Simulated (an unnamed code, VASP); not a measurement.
# One calculation of TaAs, two programs

```
Ta As
1.0
     3.46290    0.00000    0.00000
     0.00000    3.46290    0.00000
     0.00000    0.00000   24.76612
Ta As
4 4
Direct
  0.50000 0.50000 0.30283
  0.00000 0.50000 0.42129
  0.00000 0.00000 0.53974
  0.50000 0.00000 0.65820
  0.00000 0.00000 0.34180
  0.50000 0.00000 0.46026
  0.50000 0.50000 0.57871
  0.00000 0.50000 0.69717
```

Alike in both runs: task single point; functional PBE; k mesh 10 × 10 × 1; occupations gaussian, width 0.1 eV; no spin polarisation.

|  | VASP | unnamed code |
| --- | --- | --- |
| version | VASP 6.6.1 | unnamed code |
| potentials or method | VASP PAW PBE potentials, release 64 (Ta_pv, As) | scalar-relativistic, plane waves, PAW |
| plane-wave cutoff (eV) | 520 | 420 |
| valence electrons in the cell | 64 | 112 |

The unnamed code gave:

```
gap on the k mesh at the Fermi level (eV) : none
rms of the force components (eV/Å)        : 0.287
```

Q: Which values does VASP return?

A: gap on the k mesh at the Fermi level (eV): none; rms of the force components (eV/Å): 0.286.

A gap of «none» marks a metal or a gap that the smearing closes. The functional is the same, so the differences come from potentials, cutoffs and numerics. VASP's potentials hold 64 valence electrons a cell and the unnamed code's 112, so a difference there can come from the potentials and not from the codes. The unnamed code's warnings: xc potential rough in thin density.

Neither program's run includes spin-orbit coupling.

Cost of the runs:

- unnamed code: 82 s of wall time on 1 thread of an Arm Neoverse V2, started by `dft run input.yaml --threads 1 --pin off --max-ram 2560MiB --backend cpu --events-out ev --progress --plain --runs-dir out`.

Each time is that of a single run on a shared host, so it is rough. A run may also have computed things that aren't shown. The unnamed code was a development build. These times show the scale of the cost.
